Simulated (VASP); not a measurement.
# La2MoF (P1) in VASP: notebook

La2MoF is run at these levels: PBE; tasks: single point.

Everything below comes from runs of VASP 6.6.1. Logs are shortened: lines on timing, memory, paths and dates and some standing lists are left out, and cuts for length are marked.

### Step 1. The cell of the first run

The typed cell holds 8 atoms: a = 3.533 Å, b = 3.559 Å, c = 15.233 Å, α = 91.09°, β = 92.46°, γ = 92.29°.

### Step 2. Single point, PBE

INCAR reads:

```
SYSTEM = La2MoF
ALGO = Normal
EDIFF = 1E-6
ENCUT = 600
GGA = PE
GGA_COMPAT = .False.
ISIF = 2
ISMEAR = 0
LASPH = .True.
LCHARG = .False.
LMAXMIX = 6
LREAL = .False.
LWAVE = .False.
NBANDS = 53
NELM = 200
PREC = Accurate
SIGMA = 0.1
```

KPOINTS reads:

```
k-points
0
Gamma
  6 6 1
  0 0 0
```

POSCAR reads:

```
La2MoF
1.0
    3.5327597795      0.0000000000      0.0000000000
   -0.1422920934      3.5561281484      0.0000000000
   -0.6541697127     -0.3153076255     15.2157653248
La Mo F
4 2 2
Direct
    0.1705538167      0.6977133127      0.1289410196
    0.7748932066      0.2186745946      0.6276115398
    0.2071016686      0.7194352945      0.3712620967
    0.6245365576      0.1462328039      0.8730844797
    0.6964340558      0.1653937688      0.2508494321
    0.1291237196      0.6645539039      0.7520053450
    0.2391714205      0.2348390264      0.4958890866
    0.1581855547      0.1531572950      0.0003570006
```

Potentials or basis: VASP PAW PBE potentials, release 64 (La, Mo_sv, F).

Started as:

```
cat potpaw_PBE.64/La/POTCAR potpaw_PBE.64/Mo_sv/POTCAR potpaw_PBE.64/F/POTCAR > POTCAR
mpirun -np 1 vasp_std > vasp.out
```

OUTCAR:

```text
SYSTEM = La2MoF
   EDIFF = 1E-6
   ENCUT = 600
   GGA = PE
   ISIF = 2
   ISMEAR = 0
   LASPH = .True.
   LREAL = .False.
   NELM = 200
   PREC = Accurate

 ion  position               nearest neighbor table
   1  0.171  0.698  0.129-   8 2.57   8 2.73   5 3.00   5 3.07   5 3.16   5 3.26
   2  0.775  0.219  0.628-   7 2.65   6 2.68   7 2.70   6 3.03   6 3.44   6 3.58
   3  0.207  0.719  0.371-   7 2.59   7 2.61   5 3.01   5 3.03   5 3.13   5 3.26
   4  0.625  0.146  0.873-   8 2.60   8 2.64   6 2.96   6 3.15   6 3.16   6 3.18
   5  0.696  0.165  0.251-   1 3.00   3 3.01   3 3.03   1 3.07   3 3.13   1 3.16   1 3.26   3 3.26

   6  0.129  0.665  0.752-   2 2.68   4 2.96   2 3.03   4 3.15   4 3.16   4 3.18   2 3.44   2 3.58

   7  0.239  0.235  0.496-   3 2.59   3 2.61   2 2.65   2 2.70
   8  0.158  0.153  0.000-   1 2.57   4 2.60   4 2.64   1 2.73

  LATTYP: Found a triclinic cell.
 ALAT       =     3.5327597795
 B/A-ratio  =     4.3843552484
 C/A-ratio  =     1.0074202645
 COS(alpha) =     0.0277712276
 COS(beta)  =     0.0399812142
 COS(gamma) =     0.1858488931

  Lattice vectors:

 A1 = (   3.5327597795,   0.0000000000,   0.0000000000)
 A2 = (   2.8785900668,  -0.3153076255,  15.2157653248)
 A3 = (   0.1422920934,  -3.5561281484,   0.0000000000)

Analysis of symmetry for initial positions (statically):
=====================================================================
 Subroutine PRICEL returns:
 Original cell was already a primitive cell.

 Routine SETGRP: Setting up the symmetry group for a
 triclinic supercell.

 Subroutine GETGRP returns: Found  1 space group operations
 (whereof  1 operations were pure point group operations)
 out of a pool of  2 trial point group operations.

The static configuration has the point symmetry C_1 .

Analysis of symmetry for dynamics (positions and initial velocities):
=====================================================================
 Subroutine PRICEL returns:
 Original cell was already a primitive cell.

 Routine SETGRP: Setting up the symmetry group for a
 triclinic supercell.

 Subroutine GETGRP returns: Found  1 space group operations
 (whereof  1 operations were pure point group operations)
 out of a pool of  2 trial point group operations.

The dynamic configuration has the point symmetry C_1 .

 Subroutine INISYM returns: Found  1 space group operations
 (whereof  1 operations are pure point group operations),
 and found     1 'primitive' translations

[... 104 lines left out ...]
   NSW    =      0    number of steps for IOM
   IBRION =     -1    ionic relax: 0-MD 1-quasi-New 2-CG
   NFREE  =      0    steps in history (QN), initial steepest desc. (CG)
   ISIF   =      2    stress and relaxation
   ISYM   =      2    0-nonsym 1-usesym 2-fastsym
   POTIM  = 0.5000    time-step for ionic-motion
   TEBEG  =    0.0;   TEEND  =   0.0 temperature during run
   PSTRESS=    0.0 pullay stress
   NELECT =      86.0000    total number of electrons
   NUPDOWN=      -1.0000    fix difference up-down
   EMIN   =  10.00;   EMAX   =-10.00  energy-range for DOS
   EFERMI =   0.00;   METHOD = LEGACY
   ISMEAR =     0;   SIGMA  =   0.10  broadening in eV -4-tet -1-fermi 0-gaus
   EFERMI_NEDOS =   21; number of points for ismear=-14 and -15
   IALGO  =     38    algorithm
   IMIX   =      4    mixing-type and parameters
     AMIX     =   0.40;   BMIX     =  1.00
     AMIX_MAG =   1.60;   BMIX_MAG =  1.00
  volume/ion in A,a.u.               =      23.89       161.25
  Fermi-wavevector in a.u.,A,eV,Ry     =   1.254428  2.370526 21.410000  1.573591
  Thomas-Fermi vector in A             =   2.388234
   LORBIT       =      0    0 simple, 1 ext, 2 COOP (PROOUT), +10 PAW based schemes
   GGA     = PE    functional components
   LHFCALC =     F    Hartree Fock is set to
   AEXX    =    0.0000 exact exchange contribution
   IVDW    =     0    specifies the selected vdW correction
   LEPSILON=     F    determine dielectric tensor
   LRPA    =     F    only Hartree local field effects (RPA)
 non-spin polarized calculation
 Gauss-broadening in eV      SIGMA  =   0.10
  energy-cutoff  :      600.00
  volume of cell :      191.15
 maximum number of plane-waves:      6415
   NGX = 15   NGY = 15   NGZ = 61

 number of electron      85.9999993 magnetization

 Free energy of the ion-electron system (eV)
  ---------------------------------------------------
  ext. energy  EPLUGINS =         0.00000000
  ---------------------------------------------------
  free energy    TOTEN  =       -52.71297213 eV

  energy without entropy =      -52.67514802  energy(sigma->0) =      -52.69406007

 E-fermi :   8.1933     XC(G=0): -10.2240

 val. band max:        8.1827196579   @ k =   0.1667   0.1667   0.0000
 cond. band min:       8.1972055231   @ k =   0.0000   0.0000   0.0000
 fundamental gap:      0.0144858653
 Fermi energy:         8.1932893555

 k-point     1 :       0.0000    0.0000    0.0000
  band No.  band energies     occupation
      1     -51.6012      2.00000
      2     -51.5903      2.00000
      3     -25.8192      2.00000
      4     -25.7646      2.00000
      5     -25.7407      2.00000
      6     -25.7133      2.00000
[... 1109 lines left out ...]
     52      10.5553      0.00000
     53      10.6201      0.00000

------------------------ aborting loop because EDIFF is reached ----------------------------------------

  FORCE on cell =-STRESS in cart. coord.  units (eV):
  Direction    XX          YY          ZZ          XY          YZ          ZX
  --------------------------------------------------------------------------------------
  -------------------------------------------------------------------------------------
  Total        0.7399926      0.5646973      0.2828306      0.1824662     -0.1565477      0.4217463
  in kB        6.2022980      4.7330491      2.3705639      1.5293531     -1.3121150      3.5348955
  external PRESSURE =       4.4353037 kB  Pullay stress =       0.0000000 kB

 VOLUME and BASIS-vectors are now :
 -----------------------------------------------------------------------------
  energy-cutoff  :      600.00
  volume of cell :      191.15
      direct lattice vectors                 reciprocal lattice vectors
     3.532759780  0.000000000  0.000000000     0.283064817  0.011326331  0.012404483
    -0.142292093  3.556128148  0.000000000     0.000000000  0.281204714  0.005827245
    -0.654169713 -0.315307626 15.215765325     0.000000000  0.000000000  0.065721308

 POSITION                                       TOTAL-FORCE (eV/Angst)
 -----------------------------------------------------------------------------------
      0.41890      2.44050      1.96194         0.078364     -0.120402      0.055972
      2.29583      0.57974      9.54959        -0.139478      0.100949     -0.083673
      0.38640      2.44134      5.64904         0.088531     -0.026739      0.084254
      1.61438      0.24473     13.28465         0.131168      0.143212      0.103182
      2.27270      0.50907      3.81687        -0.112887      0.110937     -0.154969
     -0.13034      2.12613     11.44234         0.055491     -0.193983     -0.150180
      0.48712      0.67876      7.54533        -0.031789     -0.080535      0.115569
      0.53680      0.54453      0.00543        -0.069400      0.066561      0.029845
 -----------------------------------------------------------------------------------
    total drift:                                0.000123      0.001185     -0.001297

  FREE ENERGIE OF THE ION-ELECTRON SYSTEM (eV)
  ---------------------------------------------------
  free  energy   TOTEN  =       -52.7129721277 eV

  energy  without entropy=      -52.6751480170  energy(sigma->0) =      -52.69406007
```

Run time: 16 min. Hardware: 1 thread of Intel Xeon 8259CL, shared host; peak memory 0.45 GiB.

What came out:

```yaml
Free_energy: -52.7130 eV
Pressure: 0.4 GPa
Largest_force: 0.252 eV/Å
Band_gap_on_the_k_mesh: zero (bands 43 and 44 overlap by 0.75 eV)
```

Forces on the atoms (eV/Å):
```
La   0.078 -0.120  0.056
La  -0.139  0.101 -0.084
La   0.089 -0.027  0.084
La   0.131  0.143  0.103
Mo  -0.113  0.111 -0.155
Mo   0.055 -0.194 -0.150
F   -0.032 -0.081  0.116
F   -0.069  0.067  0.030
```

Stress tensor (GPa, compression positive):
```
 0.62  0.15  0.35
 0.15  0.47 -0.13
 0.35 -0.13  0.24
```

Caveat: the k points lie up to 0.41 Å⁻¹ apart, too coarse for converged energies and pressures of a metal; spin-orbit coupling is left out, which moves the levels of the heavy elements.

### Step 3. Single point, PBE

This run uses another cell than the first one, of 23.95 Å³/atom.

INCAR reads:

```
  PREC = Accurate
  ENCUT = 600
  EDIFF = 1E-6
  ISMEAR = 0
  SIGMA = 0.1
  LREAL = F
  LASPH = T
  NELM = 200
  ALGO = Normal
  ISIF = 2
  LWAVE = F
  LCHARG = F
  GGA = PE
  NBANDS = 53
  GGA_COMPAT = F
  LMAXMIX = 6
```

KPOINTS reads:

```
regular mesh
0
Gamma
  6 6 1
```

POSCAR reads:

```
La2MoF
1.0
    3.5537739445      0.0176718740      0.0284358955
   -0.1253497303      3.5484486400     -0.0296348267
   -0.5371634539     -0.4398614263     15.1916630060
La Mo F
4 2 2
Direct
    0.1841053611      0.6771268726      0.1296813355
    0.7414620907      0.2551373338      0.6264793166
    0.2124631435      0.7161855349      0.3714368329
    0.6605083034      0.1303996490      0.8738867446
    0.6972873303      0.1917092945      0.2500574770
    0.1112744517      0.6377876164      0.7492577911
    0.2273852664      0.2332359699      0.4976805413
    0.1655140530      0.1584177286      0.0015199611
```

Potentials or basis: VASP PAW PBE potentials, release 64 (La, Mo_sv, F).

Started as:

```
cat potpaw_PBE.64/La/POTCAR potpaw_PBE.64/Mo_sv/POTCAR potpaw_PBE.64/F/POTCAR > POTCAR
mpirun -np 1 vasp_std > vasp.out
```

OUTCAR:

```text
PREC = Accurate
   ENCUT = 600
   EDIFF = 1E-6
   ISMEAR = 0
   LREAL = F
   LASPH = T
   NELM = 200
   ISIF = 2
   GGA = PE

 ion  position               nearest neighbor table
   1  0.184  0.677  0.130-   8 2.63   8 2.64   5 3.06   5 3.09   5 3.13   5 3.14   3 3.67
   2  0.741  0.255  0.626-   6 2.58   7 2.64   7 2.65   6 3.22   6 3.25
   3  0.212  0.716  0.371-   7 2.61   7 2.62   5 3.07   5 3.10   5 3.14   5 3.16   1 3.67
   4  0.661  0.130  0.874-   8 2.60   8 2.66   6 3.05   6 3.11   6 3.13   6 3.30
   5  0.697  0.192  0.250-   1 3.06   3 3.07   1 3.09   3 3.10   1 3.13   3 3.14   1 3.14   3 3.16

   6  0.111  0.638  0.749-   2 2.58   4 3.05   4 3.11   4 3.13   2 3.22   2 3.25   4 3.30
   7  0.227  0.233  0.498-   3 2.61   3 2.62   2 2.64   2 2.65
   8  0.166  0.158  0.002-   4 2.60   1 2.63   1 2.64   4 2.66

  LATTYP: Found a triclinic cell.
 ALAT       =     3.5507856213
 B/A-ratio  =     1.4361833470
 C/A-ratio  =     4.5637336238
 COS(alpha) =     0.0052833040
 COS(beta)  =     0.2462321054
 COS(gamma) =     0.7174744817

  Lattice vectors:

 A1 = (   0.1253497303,  -3.5484486400,   0.0296348267)
 A2 = (   3.6791236748,  -3.5307767660,   0.0580707222)
 A3 = (  -3.9655876681,  -4.0059819403,  15.1928619372)

Analysis of symmetry for initial positions (statically):
=====================================================================
 Subroutine PRICEL returns:
 Original cell was already a primitive cell.

 Routine SETGRP: Setting up the symmetry group for a
 triclinic supercell.

 Subroutine GETGRP returns: Found  1 space group operations
 (whereof  1 operations were pure point group operations)
 out of a pool of  2 trial point group operations.

The static configuration has the point symmetry C_1 .

Analysis of symmetry for dynamics (positions and initial velocities):
=====================================================================
 Subroutine PRICEL returns:
 Original cell was already a primitive cell.

 Routine SETGRP: Setting up the symmetry group for a
 triclinic supercell.

 Subroutine GETGRP returns: Found  1 space group operations
 (whereof  1 operations were pure point group operations)
 out of a pool of  2 trial point group operations.

The dynamic configuration has the point symmetry C_1 .

 Subroutine INISYM returns: Found  1 space group operations
 (whereof  1 operations are pure point group operations),
 and found     1 'primitive' translations

----------------------------------------------------------------------------------------

                                     Primitive cell

  volume of cell :     191.6161

  direct lattice vectors                    reciprocal lattice vectors
     3.553773945  0.017671874  0.028435895     0.281259269  0.010021025  0.010235223
    -0.125349730  3.548448640 -0.029634827    -0.001466333  0.281829212  0.008108272
    -0.537163454 -0.439861426 15.191663006    -0.000529324  0.000531015  0.065822237

  length of vectors
     3.553931646  3.550785621 15.207519441     0.281623787  0.281949639  0.065826507

  position of ions in fractional coordinates (direct lattice)
     0.184105361  0.677126873  0.129681336
     0.741462091  0.255137334  0.626479317
     0.212463144  0.716185535  0.371436833
     0.660508303  0.130399649  0.873886745
     0.697287330  0.191709295  0.250057477
[... 47 lines left out ...]
  0.000000  0.166667  0.000000      2.000000
  0.166667  0.166667  0.000000      2.000000
[... 12 lines left out ...]
  0.333333  0.500000  0.000000      2.000000
  0.500000  0.500000  0.000000      1.000000
   k-points           NKPTS =     20   k-points in BZ     NKDIM =     20   number of bands    NBANDS=     53
   number of dos      NEDOS =    301   number of ions     NIONS =      8
   total plane-waves  NPLWV =  98784
   dimension x,y,z NGX =    28 NGY =   28 NGZ =  126
   dimension x,y,z NGXF=    56 NGYF=   56 NGZF=  252
   ions per type =               4   2   2
   NGX,Y,Z   is equivalent  to a cutoff of  13.10, 13.11, 13.77 a.u.
   NGXF,Y,Z  is equivalent  to a cutoff of  26.20, 26.22, 27.55 a.u.
 SYSTEM =  unknown system
   PREC   = accura    normal or accurate (medium, high low for compatibility)
   ISTART =      0    job   : 0-new  1-cont  2-samecut
   ICHARG =      2    charge: 1-file 2-atom 10-const
   ISPIN  =      1    spin polarized calculation?
   LNONCOLLINEAR =      F non collinear calculations
   LSORBIT =      F    spin-orbit coupling
   LASPH  =      T    aspherical Exc in radial PAW
   ENCUT  =  600.0 eV  44.10 Ry    6.64 a.u.   7.10  7.09 30.37*2*pi/ulx,y,z
   NELM   =    200;   NELMIN=  2; NELMDL= -5     # of ELM steps
   EDIFF  = 0.1E-05   stopping-criterion for ELM
   LREAL  =      F    real-space projection
   EDIFFG = 0.1E-04   stopping-criterion for IOM
   NSW    =      0    number of steps for IOM
   IBRION =     -1    ionic relax: 0-MD 1-quasi-New 2-CG
   NFREE  =      0    steps in history (QN), initial steepest desc. (CG)
   ISIF   =      2    stress and relaxation
   ISYM   =      2    0-nonsym 1-usesym 2-fastsym
   POTIM  = 0.5000    time-step for ionic-motion
   TEBEG  =    0.0;   TEEND  =   0.0 temperature during run
   PSTRESS=    0.0 pullay stress
   NELECT =      86.0000    total number of electrons
   NUPDOWN=      -1.0000    fix difference up-down
   EMIN   =  10.00;   EMAX   =-10.00  energy-range for DOS
   EFERMI =   0.00;   METHOD = LEGACY
   ISMEAR =     0;   SIGMA  =   0.10  broadening in eV -4-tet -1-fermi 0-gaus
   EFERMI_NEDOS =   21; number of points for ismear=-14 and -15
   IALGO  =     38    algorithm
   IMIX   =      4    mixing-type and parameters
     AMIX     =   0.40;   BMIX     =  1.00
     AMIX_MAG =   1.60;   BMIX_MAG =  1.00
  volume/ion in A,a.u.               =      23.95       161.64
  Fermi-wavevector in a.u.,A,eV,Ry     =   1.253421  2.368622 21.375629  1.571064
  Thomas-Fermi vector in A             =   2.387275
   LORBIT       =      0    0 simple, 1 ext, 2 COOP (PROOUT), +10 PAW based schemes
   GGA     = PE    functional components
   LHFCALC =     F    Hartree Fock is set to
   AEXX    =    0.0000 exact exchange contribution
   IVDW    =     0    specifies the selected vdW correction
   LEPSILON=     F    determine dielectric tensor
   LRPA    =     F    only Hartree local field effects (RPA)
 non-spin polarized calculation
 Gauss-broadening in eV      SIGMA  =   0.10
  energy-cutoff  :      600.00
  volume of cell :      191.62
 maximum number of plane-waves:      6431
   NGX = 15   NGY = 15   NGZ = 61

 number of electron      86.0000013 magnetization

 Free energy of the ion-electron system (eV)
  ---------------------------------------------------
  ext. energy  EPLUGINS =         0.00000000
  ---------------------------------------------------
  free energy    TOTEN  =       -52.77259385 eV

  energy without entropy =      -52.74672655  energy(sigma->0) =      -52.75966020

 E-fermi :   8.2352     XC(G=0): -10.2133

 val. band max:        8.2104621564   @ k =   0.1667   0.1667   0.0000
 cond. band min:       8.2478516311   @ k =   0.3333  -0.0000   0.0000
 fundamental gap:      0.0373894748
 Fermi energy:         8.2351647472

 k-point     1 :       0.0000    0.0000    0.0000
  band No.  band energies     occupation
      1     -51.6659      2.00000
      2     -51.5882      2.00000
      3     -25.9615      2.00000
      4     -25.7941      2.00000
      5     -25.7672      2.00000
      6     -25.7565      2.00000
[... 1109 lines left out ...]
     52      10.5323      0.00000
     53      10.7009      0.00000

------------------------ aborting loop because EDIFF is reached ----------------------------------------

  FORCE on cell =-STRESS in cart. coord.  units (eV):
  Direction    XX          YY          ZZ          XY          YZ          ZX
  --------------------------------------------------------------------------------------
  -------------------------------------------------------------------------------------
  Total        0.0728392      0.1063425      0.1434042      0.0411287      0.1140200      0.0781993
  in kB        0.6090369      0.8891718      1.1990587      0.3438931      0.9533660      0.6538551
  external PRESSURE =       0.8990891 kB  Pullay stress =       0.0000000 kB

 VOLUME and BASIS-vectors are now :
 -----------------------------------------------------------------------------
  energy-cutoff  :      600.00
  volume of cell :      191.62
      direct lattice vectors                 reciprocal lattice vectors
     3.553773945  0.017671874  0.028435895     0.281259269  0.010021025  0.010235223
    -0.125349730  3.548448640 -0.029634827    -0.001466333  0.281829212  0.008108272
    -0.537163454 -0.439861426 15.191663006    -0.000529324  0.000531015  0.065822237

 POSITION                                       TOTAL-FORCE (eV/Angst)
 -----------------------------------------------------------------------------------
      0.49973      2.34896      1.95524        -0.002897     -0.002035     -0.022738
      2.26649      0.64288      9.53079         0.004928     -0.048440     -0.044869
      0.46575      2.38172      5.62756        -0.001564     -0.004676      0.023217
      1.86153      0.09000     13.29071        -0.011492      0.004529      0.038670
      2.31965      0.58260      3.81294         0.004928      0.009371      0.003368
     -0.08698      1.93555     11.36674         0.028130      0.042136      0.004254
      0.51150      0.61273      7.56015        -0.023486      0.005539      0.014639
      0.56753      0.56439      0.02310         0.001453     -0.006424     -0.016541
 -----------------------------------------------------------------------------------
    total drift:                                0.000249      0.001208      0.003151

  FREE ENERGIE OF THE ION-ELECTRON SYSTEM (eV)
  ---------------------------------------------------
  free  energy   TOTEN  =       -52.7725938496 eV

  energy  without entropy=      -52.7467265520  energy(sigma->0) =      -52.75966020
```

Run time: 17 min. Hardware: 1 thread of Intel Xeon 8259CL, shared host; peak memory 0.44 GiB.

What came out:

```
Free energy            : -52.7726 eV
Pressure               : 0.1 GPa
Largest force          : 0.066 eV/Å
Band gap on the k mesh : zero (bands 43 and 44 overlap by 0.80 eV)
```

Forces in eV/Å, atoms in the order of the input:
```
La  -0.003 -0.002 -0.023
La   0.005 -0.048 -0.045
La  -0.002 -0.005  0.023
La  -0.011  0.005  0.039
Mo   0.005  0.009  0.003
Mo   0.028  0.042  0.004
F   -0.023  0.006  0.015
F    0.001 -0.006 -0.017
```

Stress tensor (GPa, compression positive):
```
0.06 0.03 0.07
0.03 0.09 0.10
0.07 0.10 0.12
```

Caveat: the k points lie up to 0.41 Å⁻¹ apart, too coarse for converged energies and pressures of a metal; spin-orbit coupling is left out, which moves the levels of the heavy elements.

The gap in the log of VASP goes by the Fermi energy; the results here count the filled bands.